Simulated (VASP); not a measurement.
A run of VASP 6.6.1 is set up as follows.

File INCAR:

```
SYSTEM = TaSe2
PREC     = Accurate       ! precision mode
ENCUT    = 400            ! plane-wave cutoff, eV
EDIFF    = 1E-6           ! SCF threshold, eV
ISMEAR   = 0              ! smearing method
SIGMA    = 0.04           ! smearing width, eV
LREAL    = .FALSE.        ! projectors in reciprocal space
LASPH    = .TRUE.         ! aspherical terms in the spheres
NELM     = 120            ! most SCF steps
ALGO     = Normal         ! electronic algorithm
ISIF     = 2              ! what is computed and relaxed
LWAVE    = .FALSE.        ! write WAVECAR
LCHARG   = .FALSE.        ! write CHGCAR
LDIPOL   = .TRUE.       
IDIPOL   = 3            
DIPOL    = 0.5 0.5 0.628
GGA      = PS             ! functional
IVDW     = 12             ! dispersion correction
NBANDS   = 18             ! bands
GGA_COMPAT= .FALSE.      
NELMDL   = -8
```

The input KPOINTS:

```
Automatic mesh
0
G
  12 12 1
  0 0 0
```

POSCAR

```
TaSe2
1.0
    3.4180834515      0.0000000000      0.0000000000
   -1.7090417257      2.9601471012      0.0000000000
    0.0000000000      0.0000000000     25.1600000000
Se Ta
2 1
Direct
    0.3333333333      0.6666666667      0.5624101807
    0.3333333333      0.6666666667      0.6945694357
    0.0000000000      0.0000000000      0.6280564728
```

Potentials or basis: VASP PAW PBE potentials, release 64 (Se, Ta_pv).

The run is started by

```console
$ cat potpaw_PBE.64/Se/POTCAR potpaw_PBE.64/Ta_pv/POTCAR > POTCAR
$ mpirun -np 1 vasp_std > vasp.out
```

Task: What does it give for the dispersion energy per atom?

Result: -0.272 eV.

Task: Predict the band gap on the k mesh.

Result: Zero (an odd number of electrons rules out a gap without spin polarisation).

Task: Predict the largest force.

Result: 0.232 eV/Å.

Forces in eV/Å, atoms in the order of the input:
```
Se   0.000  0.000 -0.196
Se   0.000  0.000 -0.036
Ta   0.000  0.000  0.232
```

Caveat: the PAW data sets were made with another functional, which shifts forces and pressure a little; spin-orbit coupling is left out, which moves the levels of the heavy elements.

Timing: the PBEsol+D3(BJ) single point behind this (3 atoms in its input) needed 2.9 min on one MPI rank of AMD EPYC 7R43 (Zen 3). The host was shared with other jobs.
